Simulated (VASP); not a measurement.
# InAs (F-43m) in VASP: further runs, part 3 of 3

VASP 6.6.1. The steps go on from the part before.

## (5) Relaxation of the atoms, LDA (strained cell)

Contents of INCAR:

```
SYSTEM = InAs
PREC = Accurate ; ENCUT = 450
EDIFF = 1E-7 ; ISMEAR = 0
SIGMA = 0.1 ; LREAL = .FALSE.
LASPH = .TRUE. ; NELM = 120
ALGO = Normal ; ISIF = 2
LWAVE = .FALSE. ; LCHARG = .FALSE.
GGA = CA ; IBRION = 2
NSW = 60 ; EDIFFG = -0.002
GGA_COMPAT = .FALSE. ; NELMIN = 4
```

Contents of KPOINTS:

```
regular mesh
0
G
  10 10 10
  0 0 0
```

Contents of POSCAR:

```
InAs
1.0
    0.0000000000      2.9830783314      2.9830783314
    2.9830783314      0.0000000000      2.9830783314
    2.9830783314      2.9830783314      0.0000000000
In As
1 1
Direct
    0.0000000000      0.0000000000      0.0000000000
    0.2500000000      0.2500000000      0.2500000000
```

Potentials or basis: VASP PAW LDA potentials, release 64 (In_d, As).

The run is started by

```
$ cat potpaw_LDA.64/In_d/POTCAR potpaw_LDA.64/As/POTCAR > POTCAR
$ mpirun -np 1 vasp_std > vasp.out
```

OUTCAR:

```text
SYSTEM = InAs
   PREC = Accurate
   ENCUT = 450
   EDIFF = 1E-7
   ISMEAR = 0
   LREAL = .FALSE.
   LASPH = .TRUE.
   NELM = 120
   ISIF = 2
   GGA = CA
   IBRION = 2
   NSW = 60
   EDIFFG = -0.002
   NELMIN = 4

 ion  position               nearest neighbor table
   1  0.000  0.000  0.000-   2 2.58   2 2.58   2 2.58   2 2.58
   2  0.250  0.250  0.250-   1 2.58   1 2.58   1 2.58   1 2.58

  LATTYP: Found a face centered cubic cell.
 ALAT       =     5.9661566628

  Lattice vectors:

 A1 = (   0.0000000000,   2.9830783314,   2.9830783314)
 A2 = (   2.9830783314,   0.0000000000,   2.9830783314)
 A3 = (   2.9830783314,   2.9830783314,   0.0000000000)

Analysis of symmetry for initial positions (statically):
=====================================================================
 Subroutine PRICEL returns:
 Original cell was already a primitive cell.

 Routine SETGRP: Setting up the symmetry group for a
 face centered cubic supercell.

 Subroutine GETGRP returns: Found 24 space group operations
 (whereof 24 operations were pure point group operations)
 out of a pool of 48 trial point group operations.

The static configuration has the point symmetry T_d .
[... 169 lines left out ...]

 k-point     1 :       0.0000    0.0000    0.0000
  band No.  band energies     occupation
      1      -9.6869      2.00000
      2      -9.6869      2.00000
      3      -9.6869      2.00000
      4      -9.5405      2.00000
      5      -9.5405      2.00000
      6      -7.4218      2.00000
      7       4.5744      1.99864
      8       4.7624      1.41321
      9       4.7624      1.41321
     10       4.7624      1.41321
     11       8.6011      0.00000
     12       8.6011      0.00000
     13       8.6011      0.00000
[... 354 lines left out ...]
  band No.  band energies     occupation
      1      -9.8641      2.00000
      2      -9.6169      2.00000
      3      -9.6138      2.00000
      4      -9.5730      2.00000
      5      -9.5205      2.00000
      6      -5.8382      2.00000
      7      -0.3978      2.00000
      8       2.4018      2.00000
      9       2.6904      2.00000
     10       6.6463      0.00000
     11       7.4982      0.00000
     12      11.4342      0.00000
     13      12.2224      0.00000

 [... further k-points ...]
[... 5 lines left out ...]
  --------------------------------------------------------------------------------------
  -------------------------------------------------------------------------------------
  Total        0.7121011      0.7121011      0.7121011      0.0000000     -0.0000000     -0.0000000
  in kB       21.4895975     21.4895975     21.4895975      0.0000000     -0.0000000     -0.0000000
  external PRESSURE =      21.4895975 kB  Pullay stress =       0.0000000 kB

 VOLUME and BASIS-vectors are now :
 -----------------------------------------------------------------------------
  energy-cutoff  :      450.00
  volume of cell :       53.09
      direct lattice vectors                 reciprocal lattice vectors
     0.000000000  2.983078331  2.983078331    -0.167612092  0.167612092  0.167612092
     2.983078331  0.000000000  2.983078331     0.167612092 -0.167612092  0.167612092
     2.983078331  2.983078331  0.000000000     0.167612092  0.167612092 -0.167612092

 POSITION                                       TOTAL-FORCE (eV/Angst)
 -----------------------------------------------------------------------------------
      0.00000      0.00000      0.00000         0.000000      0.000000      0.000000
      1.49154      1.49154      1.49154        -0.000000     -0.000000     -0.000000
 -----------------------------------------------------------------------------------
    total drift:                               -0.000000     -0.000000     -0.000000

  FREE ENERGIE OF THE ION-ELECTRON SYSTEM (eV)
  ---------------------------------------------------
  free  energy   TOTEN  =        -9.0176671122 eV

  energy  without entropy=       -9.0174716765  energy(sigma->0) =       -9.01756939

 reached required accuracy - stopping structural energy minimisation
```

OSZICAR:

```text
N       E                     dE             d eps       ncg     rms          rms(c)
DAV:   1     0.108011301182E+03    0.10801E+03   -0.79509E+03  1222   0.137E+03
DAV:   2    -0.144336919719E+01   -0.10945E+03   -0.10592E+03  1282   0.307E+02
DAV:   3    -0.914740803618E+01   -0.77040E+01   -0.76045E+01  1602   0.883E+01
DAV:   4    -0.933995934416E+01   -0.19255E+00   -0.19245E+00  1404   0.160E+01
DAV:   5    -0.934858470913E+01   -0.86254E-02   -0.86250E-02  1776   0.292E+00    0.501E+00
DAV:   6    -0.906312815789E+01    0.28546E+00   -0.45128E-01  1823   0.134E+01    0.278E+00
DAV:   7    -0.902128879107E+01    0.41839E-01   -0.14606E-01  1669   0.391E+00    0.681E-01
DAV:   8    -0.901781164512E+01    0.34771E-02   -0.13549E-02  1568   0.171E+00    0.267E-01
DAV:   9    -0.901764278436E+01    0.16886E-03   -0.94538E-04  1472   0.373E-01    0.145E-01
DAV:  10    -0.901766645737E+01   -0.23673E-04   -0.12634E-04  1953   0.197E-01    0.824E-02
DAV:  11    -0.901767145934E+01   -0.50020E-05   -0.55139E-05  1835   0.161E-01    0.860E-02
DAV:  12    -0.901766707320E+01    0.43861E-05   -0.10642E-05  1596   0.493E-02    0.113E-02
DAV:  13    -0.901766711415E+01   -0.40950E-07   -0.12479E-06  1422   0.750E-03    0.600E-03
DAV:  14    -0.901766711224E+01    0.19172E-08   -0.40740E-08   731   0.328E-03
   1 F= -.90176671E+01 E0= -.90175694E+01  d E =-.901767E+01
```

CONTCAR:

```text
InAs
   1.00000000000000
     0.0000000000000000    2.9830783313999998    2.9830783313999998
     2.9830783313999998    0.0000000000000000    2.9830783313999998
     2.9830783313999998    2.9830783313999998    0.0000000000000000
  In              As
     1     1
Direct
     0.0000000000000000    0.0000000000000000    0.0000000000000000
     0.2500000000000000    0.2500000000000000    0.2500000000000000

  0.00000000E+00  0.00000000E+00  0.00000000E+00
  0.00000000E+00  0.00000000E+00  0.00000000E+00
```

Run time: 51 s. Hardware: 1 thread of Intel Xeon 8259CL, shared host; peak memory 0.16 GiB.

Results:

| Quantity | Value |
| --- | --- |
| Free energy | -9.0177 eV |
| Pressure after relaxing | 2.1 GPa |
| Band gap on the k mesh | zero (filled and empty bands touch) |

Final structure:
```
In As
1.0
     0.00000    2.98308    2.98308
     2.98308    0.00000    2.98308
     2.98308    2.98308    0.00000
In As
1 1
Direct
  0.00000 0.00000 0.00000
  0.25000 0.25000 0.25000
```

Levels at points of the mesh, in eV from the Fermi level:
```csv
k point,band 7,band 8,band 9,band 10,band 11,band 12
"(0.00, 0.00, 0.00)",-0.23,-0.04,-0.04,-0.04,3.80,3.80
"(0.50, 0.00, 0.00)",-6.09,-1.10,-1.10,0.86,4.59,4.59
"(0.50, 0.50, 0.00)",-6.13,-2.53,-2.53,1.31,1.92,9.23
```

Caveat: the cell differs from its parent crystal (strained cell); the relaxation stopped at its first step, so nothing moved; semilocal functionals underestimate gaps, and a narrow one can read as zero; spin-orbit coupling is left out, which moves the levels of the heavy elements.

## (6) Summary

| task | cell | cutoff (eV) | smearing | gap on the mesh (eV) | pressure (GPa) |
| --- | --- | --- | --- | --- | --- |
| single point | as given | 500 | gaussian 0.1 eV | none | 2.1 |
| single point | as given | 500 | gaussian 0.01 eV | none | 2.1 |
| relaxation of the atoms | atoms relaxed | 450 | gaussian 0.1 eV | none | 2.1 |

Alike in all rows: level LDA; potentials or basis VASP PAW LDA potentials, release 64 (In_d, As); no spin polarisation; k mesh 10 × 10 × 10.

Caveats: semilocal functionals underestimate gaps, and a narrow one can read as zero; spin-orbit coupling is left out, which moves the levels of the heavy elements; the relaxation stopped at its first step, so nothing moved (at least some runs).

Absolute energies hang on the potentials; compare differences alone.
